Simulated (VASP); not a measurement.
Input of a VASP 6.6.1 run:

File INCAR:

```
  PREC = Accurate
  ENCUT = 520
  EDIFF = 1E-6
  ISMEAR = 0
  SIGMA = 0.1
  LREAL = False
  LASPH = True
  NELM = 60
  ALGO = Fast
  ISIF = 2
  LWAVE = False
  LCHARG = False
  GGA = PS
  NBANDS = 44
```

Contents of KPOINTS:

```
Automatic mesh
0
Gamma
  12 12 8
```

File POSCAR:

```
CoSn
1.0
    5.3220891756      0.0000000000      0.0000000000
   -2.6610445878      4.6090644273      0.0000000000
    0.0000000000      0.0000000000      4.2502273851
Co Sn
3 3
Direct
    0.0000000000      0.5000000000      0.0000000000
    0.5000000000      0.5000000000      0.0000000000
    0.5000000000      0.0000000000      0.0000000000
    0.6666666667      0.3333333333      0.5000000000
    0.3333333333      0.6666666667      0.5000000000
    0.0000000000      0.0000000000      0.0000000000
```

Potentials or basis: VASP PAW PBE potentials, release 64 (Co, Sn_d).

Run with:

```sh
$ cat potpaw_PBE.64/Co/POTCAR potpaw_PBE.64/Sn_d/POTCAR > POTCAR
$ mpirun -np 1 vasp_std > vasp.out
```

Predict the band gap on the k mesh.

zero (an odd number of electrons rules out a gap without spin polarisation).

Predict the pressure.

-7.4 GPa.

Stress tensor (GPa, compression positive):
```
-7.37  0.00  0.00
 0.00 -7.37  0.00
 0.00  0.00 -7.46
```

Caveat: the cell stands under tension; the PAW data sets were made with another functional, which shifts forces and pressure a little; spin-orbit coupling is left out, which moves the levels of the heavy elements; the run has no spin polarisation. Spin polarisation is off, so any magnetic state and its effect on volume and gap are missing.

Time and hardware: the PBEsol single point behind this (6 atoms in its input) took 3.4 min of wall time on one MPI rank of Intel Xeon 6975P-C (Granite Rapids). The host was shared with other jobs, which can slow a run.
